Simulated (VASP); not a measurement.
## Na: electric field gradients with PBE

Na:

```
Na
1.0
     0.00000    3.86166    3.86166
     3.86166    0.00000    3.86166
     3.86166    3.86166    0.00000
Na
2
Direct
  0.00000 0.00000 0.00000
  0.25000 0.25000 0.25000
```

This isn't the form of Na at room conditions, which is bcc.

```
Program                : VASP 6.6.1
Task                   : electric field gradients
Functional             : PBE
Potentials or basis    : VASP PAW PBE potentials, release 64 (Na_pv)
Cutoff                 : 520 eV
k mesh                 : 10 × 10 × 10
Occupations            : fermi-dirac, width 0.03 eV
Spin                   : no spin polarisation
Dipole correction      : no
Further INCAR settings : ALGO = Normal; EDIFF = 1e-08; NBANDS = 14
```

- Pressure: -0.2 GPa
- Band gap on the k mesh: zero (bands 7 and 8 overlap by 0.57 eV)
- Largest electric field gradient by atom: under 0.05 V/Å² on every atom

Levels at points of the mesh, in eV from the Fermi level:
```tsv
k point	band 4	band 5	band 6	band 7	band 8	band 9	band 10	band 11
(0.00, 0.00, 0.00)	-25.38	-25.38	-25.38	-2.44	4.42	4.42	4.42	4.76
(0.50, 0.00, 0.00)	-25.38	-25.38	-25.38	-0.80	-0.25	3.71	3.71	4.51
(0.50, 0.50, 0.00)	-25.40	-25.38	-25.38	0.04	0.04	2.33	2.33	2.96
```

Run time: 90 s on 1 thread of Intel Xeon 8481C (shared host), peak memory 0.27 GiB.
